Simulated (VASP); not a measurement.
# InSb (F-43m) in VASP: a series of runs, part 2 of 2

VASP 6.6.1.

## (3) Relaxation of cell and atoms, PBE

This run uses another cell than the first one, of 36.51 Å³/atom.

Contents of INCAR:

```
PREC = Accurate
ENCUT = 600
EDIFF = 1E-6
ISMEAR = 0
SIGMA = 0.1
LREAL = False
LASPH = True
NELM = 100
ALGO = Normal
ISIF = 3
LWAVE = False
LCHARG = False
GGA = PE
IBRION = 2
NSW = 100
EDIFFG = -0.01
```

Contents of KPOINTS:

```
regular mesh
0
Gamma
  14 14 14
```

Contents of POSCAR:

```
InSb
1.0
    0.0000000000      3.3174071563      3.3174071563
    3.3174071563      0.0000000000      3.3174071563
    3.3174071563      3.3174071563      0.0000000000
In Sb
1 1
Direct
    0.0000000000      0.0000000000      0.0000000000
    0.2500000000      0.2500000000      0.2500000000
```

Potentials or basis: VASP PAW PBE potentials, release 64 (In_d, Sb).

On the command line:

```sh
> cat potpaw_PBE.64/In_d/POTCAR potpaw_PBE.64/Sb/POTCAR > POTCAR
> mpirun -np 1 vasp_std > vasp.out
```

OUTCAR:

```text
PREC = Accurate
   ENCUT = 600
   EDIFF = 1E-6
   ISMEAR = 0
   LREAL = False
   LASPH = True
   NELM = 100
   ISIF = 3
   GGA = PE
   IBRION = 2
   NSW = 100
   EDIFFG = -0.01

 ion  position               nearest neighbor table
   1  0.000  0.000  0.000-   2 2.87   2 2.87   2 2.87   2 2.87
   2  0.250  0.250  0.250-   1 2.87   1 2.87   1 2.87   1 2.87

  LATTYP: Found a face centered cubic cell.
 ALAT       =     6.6348143126

  Lattice vectors:

 A1 = (   0.0000000000,   3.3174071563,   3.3174071563)
 A2 = (   3.3174071563,   0.0000000000,   3.3174071563)
 A3 = (   3.3174071563,   3.3174071563,   0.0000000000)

Analysis of symmetry for initial positions (statically):
=====================================================================
 Subroutine PRICEL returns:
 Original cell was already a primitive cell.

 Routine SETGRP: Setting up the symmetry group for a
 face centered cubic supercell.

 Subroutine GETGRP returns: Found 24 space group operations
 (whereof 24 operations were pure point group operations)
 out of a pool of 48 trial point group operations.

The static configuration has the point symmetry T_d .

Analysis of symmetry for dynamics (positions and initial velocities):
=====================================================================
 Subroutine PRICEL returns:
 Original cell was already a primitive cell.

 Routine SETGRP: Setting up the symmetry group for a
 face centered cubic supercell.

 Subroutine GETGRP returns: Found 24 space group operations
 (whereof 24 operations were pure point group operations)
 out of a pool of 48 trial point group operations.

The dynamic configuration has the point symmetry T_d .

 Subroutine INISYM returns: Found 24 space group operations
 (whereof 24 operations are pure point group operations),
 and found     1 'primitive' translations

----------------------------------------------------------------------------------------

                                     Primitive cell

  volume of cell :      73.0174

  direct lattice vectors                    reciprocal lattice vectors
     0.000000000  3.317407156  3.317407156    -0.150720119  0.150720119  0.150720119
     3.317407156  0.000000000  3.317407156     0.150720119 -0.150720119  0.150720119
     3.317407156  3.317407156  0.000000000     0.150720119  0.150720119 -0.150720119

  length of vectors
     4.691522192  4.691522192  4.691522192     0.261054903  0.261054903  0.261054903

  position of ions in fractional coordinates (direct lattice)
     0.000000000  0.000000000  0.000000000
     0.250000000  0.250000000  0.250000000

  ion indices of the primitive-cell ions
   primitive index   ion index
                 1           1
                 2           2

----------------------------------------------------------------------------------------

 KPOINTS: regular mesh

Automatic generation of k-mesh.
 Grid dimensions read from file:
 generate k-points for:   14   14   14

 Generating k-lattice:

[... 40 lines left out ...]
  0.214286  0.142857  0.000000     24.000000
  0.285714  0.142857  0.000000     24.000000
 [... further k-points ...]
   k-points           NKPTS =    104   k-points in BZ     NKDIM =    104   number of bands    NBANDS=     13
   number of dos      NEDOS =    301   number of ions     NIONS =      2
   total plane-waves  NPLWV =  64000
   dimension x,y,z NGX =    40 NGY =   40 NGZ =   40
   dimension x,y,z NGXF=    80 NGYF=   80 NGZF=   80
   ions per type =               1   1
   NGX,Y,Z   is equivalent  to a cutoff of  14.17, 14.17, 14.17 a.u.
   NGXF,Y,Z  is equivalent  to a cutoff of  28.35, 28.35, 28.35 a.u.
 SYSTEM =  unknown system
   PREC   = accura    normal or accurate (medium, high low for compatibility)
   ISTART =      0    job   : 0-new  1-cont  2-samecut
   ICHARG =      2    charge: 1-file 2-atom 10-const
   ISPIN  =      1    spin polarized calculation?
   LNONCOLLINEAR =      F non collinear calculations
   LSORBIT =      F    spin-orbit coupling
   LASPH  =      T    aspherical Exc in radial PAW
   ENCUT  =  600.0 eV  44.10 Ry    6.64 a.u.   9.37  9.37  9.37*2*pi/ulx,y,z
   NELM   =    100;   NELMIN=  2; NELMDL= -5     # of ELM steps
   EDIFF  = 0.1E-05   stopping-criterion for ELM
   LREAL  =      F    real-space projection
   EDIFFG = -.1E-01   stopping-criterion for IOM
   NSW    =    100    number of steps for IOM
   IBRION =      2    ionic relax: 0-MD 1-quasi-New 2-CG
   NFREE  =      1    steps in history (QN), initial steepest desc. (CG)
   ISIF   =      3    stress and relaxation
   ISYM   =      2    0-nonsym 1-usesym 2-fastsym
   POTIM  = 0.5000    time-step for ionic-motion
   TEBEG  =    0.0;   TEEND  =   0.0 temperature during run
   PSTRESS=    0.0 pullay stress
   NELECT =      18.0000    total number of electrons
   NUPDOWN=      -1.0000    fix difference up-down
   EMIN   =  10.00;   EMAX   =-10.00  energy-range for DOS
   EFERMI =   0.00;   METHOD = LEGACY
   ISMEAR =     0;   SIGMA  =   0.10  broadening in eV -4-tet -1-fermi 0-gaus
   EFERMI_NEDOS =   21; number of points for ismear=-14 and -15
   IALGO  =     38    algorithm
   IMIX   =      4    mixing-type and parameters
     AMIX     =   0.40;   BMIX     =  1.00
     AMIX_MAG =   1.60;   BMIX_MAG =  1.00
  volume/ion in A,a.u.               =      36.51       246.37
  Fermi-wavevector in a.u.,A,eV,Ry     =   1.026495  1.939795 14.336353  1.053692
  Thomas-Fermi vector in A             =   2.160391
   LORBIT       =      0    0 simple, 1 ext, 2 COOP (PROOUT), +10 PAW based schemes
   GGA     = PE    functional components
   LHFCALC =     F    Hartree Fock is set to
   AEXX    =    0.0000 exact exchange contribution
   IVDW    =     0    specifies the selected vdW correction
   LEPSILON=     F    determine dielectric tensor
   LRPA    =     F    only Hartree local field effects (RPA)
 conjugate gradient relaxation of ions
 non-spin polarized calculation
 Gauss-broadening in eV      SIGMA  =   0.10
  energy-cutoff  :      600.00
  volume of cell :       73.02
 maximum number of plane-waves:      2461
 NGX is ok and might be reduce to    40
   NGX = 19   NGY = 19   NGZ = 19

 number of electron      18.0000000 magnetization

 Free energy of the ion-electron system (eV)
  ---------------------------------------------------
  ext. energy  EPLUGINS =         0.00000000
  ---------------------------------------------------
  free energy    TOTEN  =        -6.95345330 eV

  energy without entropy =       -6.95334672  energy(sigma->0) =       -6.95340001

 E-fermi :   4.4563     XC(G=0):  -8.3840

 val. band max:        4.3799027288   @ k =   0.0000   0.0000   0.0000
 cond. band min:       4.7990737269   @ k =   0.5000   0.0000   0.0000
 fundamental gap:      0.4191709980
 Fermi energy:         4.4562902617

 k-point     1 :       0.0000    0.0000    0.0000
  band No.  band energies     occupation
      1     -10.0883      2.00000
      2     -10.0883      2.00000
      3     -10.0883      2.00000
      4     -10.0214      2.00000
      5     -10.0214      2.00000
      6      -5.9072      2.00000
      7       3.7902      2.00000
      8       4.3799      1.71998
      9       4.3799      1.71998
     10       4.3799      1.71998
     11       7.3457      0.00000
     12       7.3457      0.00000
     13       7.3457      0.00000
[... 354 lines left out ...]
  band No.  band energies     occupation
      1     -10.1131      2.00000
      2     -10.0766      2.00000
      3     -10.0754      2.00000
      4     -10.0251      2.00000
      5     -10.0190      2.00000
      6      -5.3287      2.00000
      7       0.7949      2.00000
      8       3.2488      2.00000
      9       3.3630      2.00000
     10       6.0958      0.00000
     11       7.0922      0.00000
     12       8.8681      0.00000
     13       8.8941      0.00000

 [... further k-points ...]

------------------------ aborting loop because EDIFF is reached ----------------------------------------

  FORCE on cell =-STRESS in cart. coord.  units (eV):
  Direction    XX          YY          ZZ          XY          YZ          ZX
  --------------------------------------------------------------------------------------
  -------------------------------------------------------------------------------------
  Total        0.0002808      0.0002808      0.0002808      0.0000000      0.0000000      0.0000000
  in kB        0.0061606      0.0061606      0.0061606      0.0000000      0.0000000      0.0000000
  external PRESSURE =       0.0061606 kB  Pullay stress =       0.0000000 kB

 VOLUME and BASIS-vectors are now :
 -----------------------------------------------------------------------------
  energy-cutoff  :      600.00
  volume of cell :       73.02
      direct lattice vectors                 reciprocal lattice vectors
     0.000000000  3.317407156  3.317407156    -0.150720119  0.150720119  0.150720119
     3.317407156  0.000000000  3.317407156     0.150720119 -0.150720119  0.150720119
     3.317407156  3.317407156  0.000000000     0.150720119  0.150720119 -0.150720119

 POSITION                                       TOTAL-FORCE (eV/Angst)
 -----------------------------------------------------------------------------------
      0.00000      0.00000      0.00000         0.000000     -0.000000     -0.000000
      1.65870      1.65870      1.65870        -0.000000      0.000000      0.000000
 -----------------------------------------------------------------------------------
    total drift:                               -0.000000     -0.000000     -0.000000

  FREE ENERGIE OF THE ION-ELECTRON SYSTEM (eV)
  ---------------------------------------------------
  free  energy   TOTEN  =        -6.9534533006 eV

  energy  without entropy=       -6.9533467209  energy(sigma->0) =       -6.95340001

 reached required accuracy - stopping structural energy minimisation
```

OSZICAR:

```text
N       E                     dE             d eps       ncg     rms          rms(c)
DAV:   1     0.114724077245E+03    0.11472E+03   -0.86471E+03  2704   0.150E+03
DAV:   2     0.107108350022E+01   -0.11365E+03   -0.11121E+03  2804   0.322E+02
DAV:   3    -0.682256283229E+01   -0.78936E+01   -0.78392E+01  3534   0.905E+01
DAV:   4    -0.704019641079E+01   -0.21763E+00   -0.21753E+00  3218   0.175E+01
DAV:   5    -0.705015751833E+01   -0.99611E-02   -0.99608E-02  3960   0.314E+00    0.371E+00
DAV:   6    -0.696148144987E+01    0.88676E-01   -0.17639E-01  3640   0.686E+00    0.215E+00
DAV:   7    -0.695155938227E+01    0.99221E-02   -0.66833E-02  3490   0.269E+00    0.606E-01
DAV:   8    -0.695270978457E+01   -0.11504E-02   -0.72889E-03  3388   0.113E+00    0.219E-01
DAV:   9    -0.695332741613E+01   -0.61763E-03   -0.86788E-04  3059   0.298E-01    0.675E-02
DAV:  10    -0.695340598910E+01   -0.78573E-04   -0.62288E-05  3348   0.576E-02    0.268E-02
DAV:  11    -0.695345169017E+01   -0.45701E-04   -0.78364E-05  2884   0.584E-02    0.162E-02
DAV:  12    -0.695345274041E+01   -0.10502E-05   -0.83336E-07  2445   0.825E-03    0.517E-03
DAV:  13    -0.695345330059E+01   -0.56018E-06   -0.21009E-06  2811   0.135E-02
   1 F= -.69534533E+01 E0= -.69534000E+01  d E =-.695345E+01
```

Run time: 49 s. Hardware: 1 thread of Intel Xeon 6975P-C (Granite Rapids), shared host; peak memory 0.33 GiB.

Results:

| Property | Result |
| --- | --- |
| Free energy | -6.9535 eV |
| Pressure after relaxing | 0.0 GPa |
| Band gap on the k mesh | zero (filled and empty bands touch) |

Final structure:
```
In Sb
1.0
     0.00000    3.31741    3.31741
     3.31741    0.00000    3.31741
     3.31741    3.31741    0.00000
In Sb
1 1
Direct
  0.00000 0.00000 0.00000
  0.25000 0.25000 0.25000
```

Caveat: the relaxation stopped at its first step, so nothing moved; semilocal functionals underestimate gaps, so a narrow gap can read as zero; spin-orbit coupling is left out, which moves the levels of the heavy elements.

## (4) Single point, PBE

Contents of INCAR:

```
SYSTEM = InSb
  PREC = Accurate
  ENCUT = 520
  EDIFF = 1E-7
  ISMEAR = 0
  SIGMA = 0.2
  LREAL = .FALSE.
  LASPH = .TRUE.
  NELM = 60
  ALGO = Normal
  ISIF = 2
  LWAVE = .FALSE.
  LCHARG = .FALSE.
  GGA = PE
  NBANDS = 46
```

Contents of KPOINTS:

```
regular mesh
0
G
  6 4 4
  0 0 0
```

Contents of POSCAR:

```
InSb
1.0
   -3.3174071563      0.0000000000     -3.3174071563
   -3.3174071563     -6.6348143126      3.3174071563
   -3.3174071563      6.6348143126      3.3174071563
In Sb
4 4
Direct
    0.0000000000      0.0000000000      0.0000000000
    0.5000000000      0.5000000000      1.0000000000
    0.5000000000      1.0000000000      0.5000000000
    0.0000000000      0.5000000000      0.5000000000
    0.5000000000      0.8750000000      0.1250000000
    0.0000000000      0.3750000000      0.1250000000
    0.0000000000      0.8750000000      0.6250000000
    0.5000000000      0.3750000000      0.6250000000
```

On the command line:

```sh
> cat potpaw_PBE.64/In_d/POTCAR potpaw_PBE.64/Sb/POTCAR > POTCAR
> mpirun -np 1 vasp_std > vasp.out
```

It took 3 min on 1 thread of Intel Xeon 6975P-C (Granite Rapids), shared host; peak memory 0.52 GiB.

Results (log left out):

```
Free energy            : -27.7939 eV
Pressure               : 0.0 GPa
Band gap on the k mesh : zero (filled and empty bands touch)
```

Levels at points of the mesh, in eV from the Fermi level:
```csv
k point,band 34,band 35,band 36,band 37,band 38,band 39
"(0.00, 0.00, 0.00)",-0.69,-0.10,-0.10,-0.10,0.32,0.32
"(0.50, 0.00, 0.00)",-2.55,-1.05,-1.05,1.80,1.80,3.15
"(0.00, 0.50, 0.00)",-0.63,-0.63,-0.63,0.62,0.62,1.65
"(0.50, 0.50, 0.00)",-1.66,-1.66,-1.66,1.65,1.65,1.65
"(0.00, 0.50, 0.50)",-1.38,-1.05,-1.05,1.49,1.49,1.79
"(0.50, 0.50, 0.50)",-1.00,-1.00,-1.00,0.32,0.32,1.26
```

Caveat: semilocal functionals underestimate gaps, so a narrow gap can read as zero; spin-orbit coupling is left out, which moves the levels of the heavy elements.

## (5) Summary

| task | cell | k mesh | cutoff (eV) | smearing | gap on the mesh (eV) | pressure (GPa) |
| --- | --- | --- | --- | --- | --- | --- |
| relaxation of cell and atoms | relaxed from a = 4.581 Å, angles 60.0°, 2 atoms, atomic positions A | 14 × 14 × 14 | 600 | gaussian 0.1 eV | none | 0.0 |
| relaxation of cell and atoms | relaxed from a = 4.692 Å, angles 60.0°, 2 atoms, atomic positions A | 14 × 14 × 14 | 600 | gaussian 0.1 eV | none | 0.0 |
| single point | a = 4.692, b = 8.126, c = 8.126 Å, angles 109.5, 90.0, 90.0°, 8 atoms, atomic positions B | 6 × 4 × 4 | 520 | gaussian 0.2 eV | none | 0.0 |

Alike in all rows: level PBE; potentials or basis VASP PAW PBE potentials, release 64 (In_d, Sb); no spin polarisation.

Caveats: semilocal functionals underestimate gaps, so a narrow gap can read as zero; spin-orbit coupling is left out, which moves the levels of the heavy elements; the relaxation stopped at its first step, so nothing moved (at least some runs).

Total energies depend on the potentials used, so only differences within one code and one set of settings carry meaning.

## (6) Against experiment

Step 4. A measured gap of InSb is 0.24 eV (quoted in “Electronic Structure and Epitaxy of CdTe Shells on InSb Nanowires”, 2021, arxiv:2111.05126); the calculated 0.00 eV misses it by -0.24 eV. Spin-orbit coupling on In, Sb is left out. The value is that of PBE on a finite k mesh, which can miss the band edges, without temperature or zero-point motion. Semilocal functionals fall short of measured gaps as a rule.
